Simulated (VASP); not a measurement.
# YPd3 (P1) in VASP: further runs

Runs on YPd3. Level: LDA. Tasks: single point.

Everything below comes from runs of VASP 6.6.1. Logs are shortened: lines on timing, memory, paths and dates and some standing lists are left out, and cuts for length are marked.

## Step 1: The cell of the first run

The typed cell holds 4 atoms: a = 4.068 Å, b = 4.068 Å, c = 4.068 Å, α = 90.00°, β = 90.00°, γ = 90.00°.

## Step 2: Single point, LDA

INCAR reads:

```
PREC = Accurate
ENCUT = 520
EDIFF = 1E-6
ISMEAR = -1
SIGMA = 0.02
LREAL = F
LASPH = T
NELM = 100
ALGO = Normal
ISIF = 2
LWAVE = F
LCHARG = T
LELF = T
LVHAR = T
NBANDS = 28
```

KPOINTS reads:

```
Automatic mesh
0
Gamma
  4 4 4
```

POSCAR reads:

```
YPd3
1.0
    4.0680000000      0.0000000000      0.0000000000
    0.0000000000      4.0680000000      0.0000000000
    0.0000000000      0.0000000000      4.0680000000
Y Pd
1 3
Direct
    0.9930500000      0.9899600000      0.9744700000
    0.9975000000      0.4609800000      0.4918200000
    0.5183600000      0.9596168633      0.5227500000
    0.4963100000      0.5300600000      0.0007300000
```

Potentials or basis: VASP PAW LDA potentials, release 64 (Y_sv, Pd).

Started as:

```console
cat potpaw_LDA.64/Y_sv/POTCAR potpaw_LDA.64/Pd/POTCAR > POTCAR
mpirun -np 1 vasp_std > vasp.out
```

OUTCAR:

```text
PREC = Accurate
   ENCUT = 520
   EDIFF = 1E-6
   ISMEAR = -1
   LREAL = F
   LASPH = T
   NELM = 100
   ISIF = 2

 ion  position               nearest neighbor table
   1  0.993  0.990  0.974-   3 2.67   2 2.74   4 2.76   4 2.78   3 2.82   2 2.85   2 2.91   3 2.95
                             4 2.99   4 3.01   2 3.01   3 3.09
   2  0.998  0.461  0.492-   1 2.74   3 2.82   3 2.82   1 2.85   4 2.86   4 2.87   4 2.91   1 2.91
                             4 2.92   3 2.94   3 2.94   1 3.01
   3  0.518  0.960  0.523-   4 2.62   1 2.67   4 2.75   2 2.82   1 2.82   2 2.82   2 2.94   2 2.94
                             1 2.95   4 3.03   1 3.09   4 3.15
   4  0.496  0.530  0.001-   3 2.62   3 2.75   1 2.76   1 2.78   2 2.86   2 2.87   2 2.91   2 2.92
                             1 2.99   1 3.01   3 3.03   3 3.15

  LATTYP: Found a simple cubic cell.
 ALAT       =     4.0680000000

  Lattice vectors:

 A1 = (   4.0680000000,   0.0000000000,   0.0000000000)
 A2 = (   0.0000000000,   4.0680000000,   0.0000000000)
 A3 = (   0.0000000000,   0.0000000000,   4.0680000000)

Analysis of symmetry for initial positions (statically):
=====================================================================
 Subroutine PRICEL returns:
 Original cell was already a primitive cell.

 Routine SETGRP: Setting up the symmetry group for a
 simple cubic supercell.

 Subroutine GETGRP returns: Found  1 space group operations
 (whereof  1 operations were pure point group operations)
 out of a pool of 48 trial point group operations.

The static configuration has the point symmetry C_1 .

Analysis of symmetry for dynamics (positions and initial velocities):
=====================================================================
 Subroutine PRICEL returns:
 Original cell was already a primitive cell.

 Routine SETGRP: Setting up the symmetry group for a
 simple cubic supercell.

 Subroutine GETGRP returns: Found  1 space group operations
 (whereof  1 operations were pure point group operations)
 out of a pool of 48 trial point group operations.

The dynamic configuration has the point symmetry C_1 .

 Subroutine INISYM returns: Found  1 space group operations
 (whereof  1 operations are pure point group operations),
 and found     1 'primitive' translations

----------------------------------------------------------------------------------------

                                     Primitive cell

  volume of cell :      67.3198

  direct lattice vectors                    reciprocal lattice vectors
     4.068000000  0.000000000  0.000000000     0.245821042  0.000000000  0.000000000
[... 92 lines left out ...]
   EDIFFG = 0.1E-04   stopping-criterion for IOM
   NSW    =      0    number of steps for IOM
   IBRION =     -1    ionic relax: 0-MD 1-quasi-New 2-CG
   NFREE  =      0    steps in history (QN), initial steepest desc. (CG)
   ISIF   =      2    stress and relaxation
   ISYM   =      2    0-nonsym 1-usesym 2-fastsym
   POTIM  = 0.5000    time-step for ionic-motion
   TEBEG  =    0.0;   TEEND  =   0.0 temperature during run
   PSTRESS=    0.0 pullay stress
   NELECT =      41.0000    total number of electrons
   NUPDOWN=      -1.0000    fix difference up-down
   EMIN   =  10.00;   EMAX   =-10.00  energy-range for DOS
   EFERMI =   0.00;   METHOD = LEGACY
   ISMEAR =    -1;   SIGMA  =   0.02  broadening in eV -4-tet -1-fermi 0-gaus
   EFERMI_NEDOS =   21; number of points for ismear=-14 and -15
   IALGO  =     38    algorithm
   IMIX   =      4    mixing-type and parameters
     AMIX     =   0.40;   BMIX     =  1.00
     AMIX_MAG =   1.60;   BMIX_MAG =  1.00
  volume/ion in A,a.u.               =      16.83       113.57
  Fermi-wavevector in a.u.,A,eV,Ry     =   1.387677  2.622330 26.200038  1.925648
  Thomas-Fermi vector in A             =   2.511876
   LORBIT       =      0    0 simple, 1 ext, 2 COOP (PROOUT), +10 PAW based schemes
   GGA     = CA    functional components
   LHFCALC =     F    Hartree Fock is set to
   AEXX    =    0.0000 exact exchange contribution
   IVDW    =     0    specifies the selected vdW correction
   LEPSILON=     F    determine dielectric tensor
   LRPA    =     F    only Hartree local field effects (RPA)
 non-spin polarized calculation
  energy-cutoff  :      520.00
  volume of cell :       67.32
 maximum number of plane-waves:      1856
   NGX = 15   NGY = 15   NGZ = 15

 number of electron      41.0000001 magnetization

 Free energy of the ion-electron system (eV)
  ---------------------------------------------------
  ext. energy  EPLUGINS =         0.00000000
  ---------------------------------------------------
  free energy    TOTEN  =       -29.66863658 eV

  energy without entropy =      -29.66577226  energy(sigma->0) =      -29.66720442

 E-fermi :   8.1394     XC(G=0): -12.6742

 val. band max:        8.1252369414   @ k =   0.2500   0.5000   0.5000
 cond. band min:       8.1494259097   @ k =   0.5000   0.2500   0.5000
 fundamental gap:      0.0241889683
 Fermi energy:         8.1393653888

 k-point     1 :       0.0000    0.0000    0.0000
  band No.  band energies     occupation
      1     -33.6149      2.00000
      2     -13.8266      2.00000
      3     -13.8067      2.00000
      4     -13.8021      2.00000
      5       1.3969      2.00000
      6       2.8769      2.00000
[... 733 lines left out ...]
     27      14.4305      0.00000
     28      14.6417      0.00000

 [... further k-points ...]

------------------------ aborting loop because EDIFF is reached ----------------------------------------

  FORCE on cell =-STRESS in cart. coord.  units (eV):
  Direction    XX          YY          ZZ          XY          YZ          ZX
  --------------------------------------------------------------------------------------
  -------------------------------------------------------------------------------------
  Total       -1.3672442     -0.8874063     -0.4590008      0.1652263     -0.8565370      0.2471735
  in kB      -32.5397223    -21.1198232    -10.9239874      3.9323024    -20.3851481      5.8826040
  external PRESSURE =     -21.5278443 kB  Pullay stress =       0.0000000 kB

 VOLUME and BASIS-vectors are now :
 -----------------------------------------------------------------------------
  energy-cutoff  :      520.00
  volume of cell :       67.32
      direct lattice vectors                 reciprocal lattice vectors
     4.068000000  0.000000000  0.000000000     0.245821042  0.000000000  0.000000000
     0.000000000  4.068000000  0.000000000     0.000000000  0.245821042  0.000000000
     0.000000000  0.000000000  4.068000000     0.000000000  0.000000000  0.245821042

 POSITION                                       TOTAL-FORCE (eV/Angst)
 -----------------------------------------------------------------------------------
      4.03973      4.02716      3.96414         0.445768      0.190335      0.916425
      4.05783      1.87527      2.00072         0.199864      0.519234     -0.112456
      2.10869      3.90372      2.12655        -0.618367      0.782850     -1.145910
      2.01899      2.15628      0.00297        -0.027265     -1.492419      0.341942
 -----------------------------------------------------------------------------------
    total drift:                                0.000130      0.000273     -0.000104

  FREE ENERGIE OF THE ION-ELECTRON SYSTEM (eV)
  ---------------------------------------------------
  free  energy   TOTEN  =       -29.6686365815 eV

  energy  without entropy=      -29.6657722605  energy(sigma->0) =      -29.66720442
```

OSZICAR:

```text
N       E                     dE             d eps       ncg     rms          rms(c)
DAV:   1     0.248739646814E+03    0.24874E+03   -0.20815E+04  2016   0.144E+03
DAV:   2    -0.200220677499E+02   -0.26876E+03   -0.25762E+03  2160   0.337E+02
DAV:   3    -0.303323481953E+02   -0.10310E+02   -0.10149E+02  2760   0.591E+01
DAV:   4    -0.305750220614E+02   -0.24267E+00   -0.24191E+00  2540   0.765E+00
DAV:   5    -0.305800549212E+02   -0.50329E-02   -0.50322E-02  2408   0.101E+00    0.421E+01
DAV:   6    -0.298422264885E+02    0.73783E+00   -0.21769E+00  2104   0.995E+00    0.223E+01
DAV:   7    -0.297413197519E+02    0.10091E+00   -0.99097E-01  2532   0.566E+00    0.110E+01
DAV:   8    -0.296781202565E+02    0.63199E-01   -0.41939E-01  2380   0.414E+00    0.211E+00
DAV:   9    -0.296694282927E+02    0.86920E-02   -0.60482E-02  2068   0.183E+00    0.109E+00
DAV:  10    -0.296688282034E+02    0.60009E-03   -0.92672E-03  2272   0.109E+00    0.344E-01
DAV:  11    -0.296686316717E+02    0.19653E-03   -0.91663E-04  2180   0.358E-01    0.173E-01
DAV:  12    -0.296686392562E+02   -0.75845E-05   -0.11625E-04  2140   0.837E-02    0.176E-02
DAV:  13    -0.296686365962E+02    0.26601E-05   -0.16763E-05  2428   0.422E-02    0.173E-02
DAV:  14    -0.296686365815E+02    0.14646E-07   -0.16121E-06  1216   0.130E-02
   1 F= -.29668637E+02 E0= -.29667204E+02  d E =-.286432E-02
```

stdout:

```text
POSCAR found type information on POSCAR Y Pd
 POSCAR found :  2 types and       4 ions
 scaLAPACK will be used
 LDA part: xc-table for (Slater(with rela. corr.)+CA(PZ))
 , standard interpolation
 POSCAR, INCAR and KPOINTS ok, starting setup
 FFT: planning ... GRIDC
 FFT: planning ... GRID_SOFT
 FFT: planning ... GRID
 WAVECAR not read
 entering main loop
```

It took 1.8 min on 1 thread of AMD EPYC 7R13, shared host; peak memory 0.17 GiB.

What came out:

```
Free energy   : -29.6686 eV
Pressure      : -2.2 GPa
Largest force : 1.531 eV/Å
```

Forces in eV/Å, atoms in the order of the input:
```
Y    0.446  0.190  0.916
Pd   0.200  0.519 -0.112
Pd  -0.618  0.783 -1.146
Pd  -0.027 -1.492  0.342
```

Caveat: the k points lie up to 0.39 Å⁻¹ apart; forces of over 1 eV/Å act on the atoms, so gaps and moduli don't describe the material at rest.

## Step 3: Single point, LDA

This run uses another cell than the first one, of 16.91 Å³/atom, 1.005 times its volume.

INCAR reads:

```
SYSTEM = YPd3
  PREC = Accurate
  ENCUT = 520
  EDIFF = 1E-6
  ISMEAR = -1
  SIGMA = 0.02
  LREAL = .FALSE.
  LASPH = .TRUE.
  NELM = 60
  ALGO = Normal
  ISIF = 2
  LWAVE = .FALSE.
  LCHARG = .TRUE.
  LELF = .TRUE.
  LVHAR = .TRUE.
  NBANDS = 28
```

KPOINTS reads:

```
Automatic mesh
0
G
  4 4 4
  0 0 0
```

POSCAR reads:

```
YPd3
1.0
    4.0747687313      0.0000000000      0.0000000000
    0.0000000000      4.0747687313      0.0000000000
    0.0000000000      0.0000000000      4.0747687313
Y Pd
1 3
Direct
    0.9930500000      0.9899600000      0.9744700000
    0.9975000000      0.4609800000      0.4918200000
    0.5183600000      0.9635500000      0.5227500000
    0.4963100000      0.5300600000      0.0007300000
```

Potentials or basis: VASP PAW LDA potentials, release 64 (Y_sv, Pd).

Started as:

```console
cat potpaw_LDA.64/Y_sv/POTCAR potpaw_LDA.64/Pd/POTCAR > POTCAR
mpirun -np 1 vasp_std > vasp.out
```

It took 1.9 min on 1 thread of AMD EPYC 7R13, shared host; peak memory 0.17 GiB.

The run converged. Its results:

- Free energy: -29.6750 eV
- Pressure: -3.0 GPa
- Largest force: 1.444 eV/Å

Forces on the atoms (eV/Å):
```
Y    0.437  0.180  0.900
Pd   0.194  0.553 -0.110
Pd  -0.608  0.675 -1.105
Pd  -0.023 -1.409  0.315
```

Stress tensor (GPa, compression positive):
```
-3.94  0.44  0.58
 0.44 -2.99 -1.93
 0.58 -1.93 -2.10
```

Levels at points of the mesh, in eV from the Fermi level:
```
           k point  band 17  band 18  band 19  band 20  band 21  band 22  band 23  band 24  band 25  band 26
(0.00, 0.00, 0.00)    -0.98    -0.57    -0.46    -0.42     2.61     3.21     3.25     3.41     3.95     5.47
(0.50, 0.00, 0.00)    -2.03    -1.97    -1.73    -1.20    -0.52     1.99     2.10     2.55     4.11     5.34
(0.00, 0.50, 0.00)    -2.06    -1.98    -1.58    -1.18    -0.48     1.82     1.92     2.48     4.14     5.28
(0.00, 0.00, 0.50)    -1.92    -1.81    -1.56    -1.24    -0.45     1.84     1.97     2.50     4.13     5.28
(0.50, 0.50, 0.00)    -2.21    -2.10    -1.96    -1.49    -1.03     1.59     1.65     2.76     2.80     4.15
(0.00, 0.50, 0.50)    -2.39    -2.11    -2.00    -1.57    -1.00     1.53     1.61     2.78     2.81     4.23
(0.50, 0.00, 0.50)    -2.21    -2.18    -2.12    -1.53    -0.98     1.56     1.59     2.78     2.83     4.09
(0.50, 0.50, 0.50)    -0.95    -0.82    -0.77     0.42     1.45     1.49     1.58     2.29     2.38     2.50
```

Caveat: the k points lie up to 0.39 Å⁻¹ apart; forces of over 1 eV/Å act on the atoms, so gaps and moduli don't describe the material at rest.
